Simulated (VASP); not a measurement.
# BaTiO3 (P4mm) in VASP: further runs, part 2 of 2

VASP 6.6.1. Earlier steps stand in the parts before.

## 4. Single point, PBE

This run uses another cell than the first one, of 13.88 Å³/atom.

File INCAR:

```
PREC = Accurate
ENCUT = 600
EDIFF = 1E-6
ISMEAR = -1
SIGMA = 0.01
LREAL = F
LASPH = T
NELM = 120
ALGO = Normal
ISIF = 2
LWAVE = F
LCHARG = F
GGA = PE
NBANDS = 28
GGA_COMPAT = F
```

File KPOINTS:

```
regular mesh
0
Gamma
  5 5 5
```

File POSCAR:

```
BaTiO3
1.0
    4.1037370749      0.0000000000      0.0000000000
    0.0000000000      4.1037370749      0.0000000000
    0.0000000000      0.0000000000      4.1224100122
Ba Ti O
1 1 3
Direct
    0.0000000000      0.0000000000      0.0000000000
    0.5000000000      0.5000000000      0.4900000000
    0.5000000000      0.5000000000      0.0190000000
    0.5000000000      0.0000000000      0.5170000000
    0.0000000000      0.5000000000      0.5170000000
```

Potentials or basis: VASP PAW PBE potentials, release 64 (Ba_sv, Ti_sv, O).

Launch:

```console
$ cat potpaw_PBE.64/Ba_sv/POTCAR potpaw_PBE.64/Ti_sv/POTCAR potpaw_PBE.64/O/POTCAR > POTCAR
$ mpirun -np 1 vasp_std > vasp.out
```

OUTCAR:

```text
PREC = Accurate
   ENCUT = 600
   EDIFF = 1E-6
   ISMEAR = -1
   LREAL = F
   LASPH = T
   NELM = 120
   ISIF = 2
   GGA = PE

 ion  position               nearest neighbor table
   1  0.000  0.000  0.000-   4 2.86   5 2.86   5 2.86   4 2.86   3 2.90   3 2.90   3 2.90   3 2.90
                             4 2.96   5 2.96   5 2.96   4 2.96   2 3.54   2 3.54   2 3.54   2 3.54
   2  0.500  0.500  0.490-   3 1.94   4 2.05   5 2.05   4 2.05   5 2.05   3 2.18   1 3.54   1 3.54
                             1 3.54   1 3.54   1 3.58   1 3.58   1 3.58   1 3.58
   3  0.500  0.500  0.019-   2 1.94   2 2.18   1 2.90   1 2.90   1 2.90   1 2.90
   4  0.500  0.000  0.517-   2 2.05   2 2.05   1 2.86   1 2.86   1 2.96   1 2.96
   5  0.000  0.500  0.517-   2 2.05   2 2.05   1 2.86   1 2.86   1 2.96   1 2.96

  LATTYP: Found a simple tetragonal cell.
 ALAT       =     4.1037370749
 C/A-ratio  =     1.0045502275

  Lattice vectors:

 A1 = (   4.1037370749,   0.0000000000,   0.0000000000)
 A2 = (   0.0000000000,   4.1037370749,   0.0000000000)
 A3 = (   0.0000000000,   0.0000000000,   4.1224100122)

Analysis of symmetry for initial positions (statically):
[... 175 lines left out ...]
 cond. band min:       4.8860399249   @ k =   0.0000   0.0000   0.0000
 fundamental gap:      1.7568143966
 Fermi energy:         3.3438293036

 k-point     1 :       0.0000    0.0000    0.0000
  band No.  band energies     occupation
      1     -53.6443      2.00000
      2     -29.8414      2.00000
      3     -29.8201      2.00000
      4     -29.8201      2.00000
      5     -21.7853      2.00000
      6     -13.4643      2.00000
[... 547 lines left out ...]
     27      10.2421      0.00000
     28      10.3707      0.00000

------------------------ aborting loop because EDIFF is reached ----------------------------------------

  FORCE on cell =-STRESS in cart. coord.  units (eV):
  Direction    XX          YY          ZZ          XY          YZ          ZX
  --------------------------------------------------------------------------------------
  -------------------------------------------------------------------------------------
  Total       -3.3751211     -3.3751211     -3.0899030      0.0000000      0.0000000      0.0000000
  in kB      -77.8914336    -77.8914336    -71.3091372      0.0000000      0.0000000      0.0000000
  external PRESSURE =     -75.6973348 kB  Pullay stress =       0.0000000 kB

 VOLUME and BASIS-vectors are now :
 -----------------------------------------------------------------------------
  energy-cutoff  :      600.00
  volume of cell :       69.42
      direct lattice vectors                 reciprocal lattice vectors
     4.103737075  0.000000000  0.000000000     0.243680329  0.000000000  0.000000000
     0.000000000  4.103737075  0.000000000     0.000000000  0.243680329  0.000000000
     0.000000000  0.000000000  4.122410012     0.000000000  0.000000000  0.242576550

 POSITION                                       TOTAL-FORCE (eV/Angst)
 -----------------------------------------------------------------------------------
      0.00000      0.00000      0.00000        -0.000000      0.000000      0.007366
      2.05187      2.05187      2.01998        -0.000000      0.000000     -0.470218
      2.05187      2.05187      0.07833        -0.000000     -0.000000      0.715832
      2.05187      0.00000      2.13129        -0.000000      0.000000     -0.126490
      0.00000      2.05187      2.13129         0.000000      0.000000     -0.126490
 -----------------------------------------------------------------------------------
    total drift:                                0.000000      0.000000      0.000967

  FREE ENERGIE OF THE ION-ELECTRON SYSTEM (eV)
  ---------------------------------------------------
  free  energy   TOTEN  =       -39.9280116904 eV

  energy  without entropy=      -39.9280116904  energy(sigma->0) =      -39.92801169
```

stdout:

```text
POSCAR found type information on POSCAR BaTiO
 POSCAR found :  3 types and       5 ions
 scaLAPACK will be used
 LDA part: xc-table for (Slater+PW92), standard interpolation
 POSCAR, INCAR and KPOINTS ok, starting setup
 FFT: planning ... GRIDC
 FFT: planning ... GRID_SOFT
 FFT: planning ... GRID
 WAVECAR not read
 entering main loop
```

Wall time 53 s (1 thread of Intel Xeon (Emerald Rapids), shared host); peak memory 0.22 GiB.

Results:

```yaml
Free_energy: -39.9280 eV
Pressure: -7.6 GPa
Largest_force: 0.716 eV/Å
Band_gap_on_the_k_mesh: 1.76 eV (least direct gap 1.95 eV)
```

Forces on the atoms (eV/Å):
```
Ba   0.000  0.000  0.007
Ti   0.000  0.000 -0.470
O    0.000  0.000  0.716
O    0.000  0.000 -0.126
O    0.000  0.000 -0.126
```

Stress tensor (GPa, compression positive):
```
-7.79  0.00  0.00
 0.00 -7.79  0.00
 0.00  0.00 -7.13
```

Caveat: the cell stands under tension; spin-orbit coupling is left out, which moves the levels of the heavy elements. A k mesh can miss the band edges.

## 5. Single point, PBE

This run uses another cell than the first one, of 13.20 Å³/atom.

File INCAR:

```
  ALGO = Normal
  EDIFF = 1E-6
  ENCUT = 600
  GGA = PE
  GGA_COMPAT = False
  ISIF = 2
  ISMEAR = -1
  LASPH = True
  LCHARG = False
  LREAL = False
  LWAVE = False
  NBANDS = 28
  NELM = 120
  PREC = Accurate
  SIGMA = 0.01
```

File KPOINTS:

```
k-points
0
Gamma
  5 5 5
```

Changes to POSCAR since step 4:

```diff
@@ -2,5 +2,5 @@
 1.0
-    4.1037370749      0.0000000000      0.0000000000
-    0.0000000000      4.1037370749      0.0000000000
-    0.0000000000      0.0000000000      4.1224100122
+    4.0350423445      0.0000000000      0.0000000000
+    0.0000000000      4.0350423445      0.0000000000
+    0.0000000000      0.0000000000      4.0534027052
 Ba Ti O
```

Launch:

```console
$ cat potpaw_PBE.64/Ba_sv/POTCAR potpaw_PBE.64/Ti_sv/POTCAR potpaw_PBE.64/O/POTCAR > POTCAR
$ mpirun -np 1 vasp_std > vasp.out
```

It took 27 s on 1 thread of Intel Xeon (Emerald Rapids), shared host; peak memory 0.2 GiB.

The run converged. Its results:

```yaml
Free_energy: -40.0101 eV
Pressure: -0.4 GPa
Largest_force: 0.441 eV/Å
Band_gap_on_the_k_mesh: 1.87 eV (least direct gap 2.02 eV)
```

Forces on the atoms (eV/Å):
```
Ba   0.000  0.000  0.050
Ti   0.000  0.000 -0.256
O    0.000  0.000  0.441
O    0.000  0.000 -0.117
O    0.000  0.000 -0.117
```

Stress tensor (GPa, compression positive):
```
-0.68  0.00  0.00
 0.00 -0.68  0.00
 0.00  0.00  0.16
```

Levels at points of the mesh, in eV from the valence-band top:
```csv
k point,band 18,band 19,band 20,band 21,band 22,band 23
"(0.00, 0.00, 0.00)",-0.17,-0.15,-0.15,1.87,2.08,2.08
```

Caveat: spin-orbit coupling is left out, which moves the levels of the heavy elements. A hybrid or GW would open this gap; PBE tends to underestimate it.

## 6. Single point, PBE

This run uses another cell than the first one, of 13.54 Å³/atom.

File INCAR:

```
SYSTEM = BaTiO3
PREC     = Accurate       ! precision mode
ENCUT    = 600            ! plane-wave cutoff, eV
EDIFF    = 1E-6           ! SCF threshold, eV
ISMEAR   = -1             ! smearing method
SIGMA    = 0.01           ! smearing width, eV
LREAL    = .False.        ! projectors in reciprocal space
LASPH    = .True.         ! aspherical terms in the spheres
NELM     = 120            ! most SCF steps
ALGO     = Normal         ! electronic algorithm
ISIF     = 2              ! what is computed and relaxed
LWAVE    = .False.        ! write WAVECAR
LCHARG   = .False.        ! write CHGCAR
GGA      = PE             ! functional
NBANDS   = 28             ! bands
GGA_COMPAT= .False.
```

File KPOINTS:

```
regular mesh
0
Gamma
  5 5 5
  0 0 0
```

Changes to POSCAR since step 5:

```diff
@@ -2,5 +2,5 @@
 1.0
-    4.0350423445      0.0000000000      0.0000000000
-    0.0000000000      4.0350423445      0.0000000000
-    0.0000000000      0.0000000000      4.0534027052
+    4.0696795953      0.0000000000      0.0000000000
+    0.0000000000      4.0696795953      0.0000000000
+    0.0000000000      0.0000000000      4.0881975634
 Ba Ti O
```

Potentials or basis: VASP PAW PBE potentials, release 64 (Ba_sv, Ti_sv, O).

Launch:

```console
$ cat potpaw_PBE.64/Ba_sv/POTCAR potpaw_PBE.64/Ti_sv/POTCAR potpaw_PBE.64/O/POTCAR > POTCAR
$ mpirun -np 1 vasp_std > vasp.out
```

It took 58 s on 1 thread of Intel Xeon 8481C, shared host; peak memory 0.23 GiB.

It converged, with:

| Item | Value |
| --- | --- |
| Free energy | -39.9884 eV |
| Pressure | -4.3 GPa |
| Largest force | 0.584 eV/Å |
| Band gap on the k mesh | 1.81 eV (least direct gap 1.99 eV) |

Forces in eV/Å, atoms in the order of the input:
```
Ba   0.000  0.000  0.028
Ti   0.000  0.000 -0.367
O    0.000  0.000  0.584
O    0.000  0.000 -0.122
O    0.000  0.000 -0.122
```

Stress tensor (GPa, compression positive):
```
-4.50  0.00  0.00
 0.00 -4.50  0.00
 0.00  0.00 -3.76
```

Levels at points of the mesh, in eV from the valence-band top:
| k point | band 18 | band 19 | band 20 | band 21 | band 22 | band 23 |
| --- | --- | --- | --- | --- | --- | --- |
| (0.00, 0.00, 0.00) | -0.20 | -0.17 | -0.17 | 1.81 | 2.02 | 2.02 |

Caveat: the cell stands under tension; spin-orbit coupling is left out, which moves the levels of the heavy elements.

## 7. The runs side by side

| cell | gap on the mesh (eV) | pressure (GPa) | largest force (eV/Å) |
| --- | --- | --- | --- |
| a = 3.964, b = 3.964, c = 3.982 Å, 5 atoms | 1.99 | 9.2 | 0.11 |
| a = 3.927, b = 3.927, c = 3.945 Å, 5 atoms | 2.05 | 15.1 | 0.13 |
| a = 4.104, b = 4.104, c = 4.122 Å, 5 atoms | 1.76 | -7.6 | 0.72 |
| a = 4.035, b = 4.035, c = 4.053 Å, 5 atoms | 1.87 | -0.4 | 0.44 |
| a = 4.070, b = 4.070, c = 4.088 Å, 5 atoms | 1.81 | -4.3 | 0.58 |

Alike in all rows: task single point; level PBE; potentials or basis VASP PAW PBE potentials, release 64 (Ba_sv, Ti_sv, O); no spin polarisation; k mesh 5 × 5 × 5; cutoff (eV) 600; smearing fermi-dirac 0.01 eV.

Caveats: spin-orbit coupling is left out, which moves the levels of the heavy elements; the cell stands under pressure (at least some runs); the cell stands under tension (at least some runs).

Absolute energies hang on the potentials; compare differences alone.
